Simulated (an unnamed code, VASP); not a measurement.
# One calculation of TiO2, two programs

```
Ti O
1.0
     1.50404    0.86836    5.95257
    -1.50404    0.86836    5.95257
     0.00000   -1.73672    5.95257
Ti O
1 2
Direct
  0.00000 0.00000 0.00000
  0.60176 0.60176 0.60176
  0.39824 0.39824 0.39824
```

Alike in both runs: task single point; functional PBE; dispersion D3(BJ); k mesh 9 × 9 × 9; occupations gaussian, width 0.05 eV; no spin polarisation; Hubbard terms Ti d U = 4.0 eV.

|  | VASP | unnamed code |
| --- | --- | --- |
| version | VASP 6.6.1 | unnamed code |
| potentials or method | VASP PAW PBE potentials, release 64 (Ti_sv, O_h) | scalar-relativistic, plane waves, PAW |
| plane-wave cutoff (eV) | 1340 | 520 |
| valence electrons in the cell | 24 | 24 |

|  | VASP | unnamed code | unnamed code less VASP |
| --- | --- | --- | --- |
| gap on the k mesh at the Fermi level (eV) | 2.60 | 2.56 | -0.044 |
| least direct gap on the mesh (eV) | 2.96 | 2.87 | -0.086 |
| pressure (GPa) | -14.7 | -16.4 | -1.65 |
| traceless stress, the component that is largest in VASP (GPa) | -11.16 | -11.66 | -0.492 |
| rms of the force components (eV/Å) | 1.440 | 1.583 | +0.1431 |

The programs project onto different local orbitals, so the same U acts differently, and such runs can settle in different states. Atom by atom the forces differ by 0.143 eV/Å (rms over components).

How long it took:

- unnamed code: 12 s of wall time on 1 thread of an Arm Neoverse N1, started by `dft run input.yaml --threads 1 --pin off --max-ram 2048MiB --backend cpu --events-out ev --progress --plain --runs-dir out`.

Each run was timed once on a host shared with other jobs, which can slow it. A run may also have computed things that aren't shown. The unnamed code was a development build.
